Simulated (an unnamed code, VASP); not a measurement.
## One calculation of Al, two programs

The input INCAR:

```
PREC = Accurate
ENCUT = 500
EDIFF = 1E-6
ISMEAR = 0
SIGMA = 0.15
LREAL = False
LASPH = True
NELM = 120
ALGO = Normal
ISIF = 2
LWAVE = False
LCHARG = False
GGA = PS
NBANDS = 10
GGA_COMPAT = False
```

File KPOINTS:

```
Automatic mesh
0
Gamma
  24 24 14
```

File POSCAR:

```
Al
1.0
    2.8500701807      0.0000000000      0.0000000000
   -1.4250350903      2.4682331791      0.0000000000
    0.0000000000      0.0000000000      4.8691820937
Al
2
Direct
    0.6666666667      0.3333333333      0.7500000000
    0.3333333333      0.6666666667      0.2500000000
```

Input for the unnamed code:

```yaml
crystal:
  lattice:
    - [2.8500701807, 0.0, 0.0]
    - [-1.4250350903, 2.4682331791, 0.0]
    - [0.0, 0.0, 4.8691820937]
  atoms:
    - { symbol: Al, position: [0.6666666667, 0.3333333333, 0.75] }
    - { symbol: Al, position: [0.3333333333, 0.6666666667, 0.25] }
basis:
  ecutwfc: 420
  xc_grid: 4
kpoints:
  mp_grid: { grid: [24, 24, 14] }
hamiltonian:
  xc: pbesol
scf:
  occupations: { method: gaussian, width: 0.15 }
  lower_state_search: standard
output:
  forces: true
  eigenvalues: true
  stress: true
```

Alike in both runs: task single point; functional PBEsol; k mesh 24 × 24 × 14; occupations gaussian, width 0.15 eV; no spin polarisation.

|  | VASP | unnamed code |
| --- | --- | --- |
| version | VASP 6.6.1 | unnamed code |
| potentials or method | VASP PAW PBE potentials, release 64 (Al) | scalar-relativistic, plane waves, PAW |
| plane-wave cutoff (eV) | 500 | 420 |
| valence electrons in the cell | 6 | 6 |

The unnamed code gave:

```
gap on the k mesh at the Fermi level (eV)                     : none
pressure (GPa)                                                : -3.3
traceless stress, the component that is largest in VASP (GPa) : -1.20
```

Problem. Which values does VASP return?

Solution. gap on the k mesh at the Fermi level (eV): none; pressure (GPa): -3.3; traceless stress, the component that is largest in VASP (GPa): -1.21.

VASP's potentials were made for PBE, not for PBEsol. A gap of «none» marks a metal or a gap that the smearing closes. The functional is the same, so the differences come from potentials, cutoffs and numerics.

How long it took:

|  | unnamed code | VASP |
| --- | --- | --- |
| wall time | 8.1 s | not given |
| run on | 2 threads | 1 core |
| processor | AMD EPYC (Zen 3) | Intel Xeon 8259CL |
| launch command | `dft run input.yaml --threads 2 --pin off --max-ram 5120MiB --backend cpu --events-out ev --progress --plain --runs-dir out` | `mpirun -np 1 vasp_std > vasp.out` |

Each time is that of a single run on a shared host, so it is rough. A run may also have computed things that aren't shown. The unnamed code was a development build.
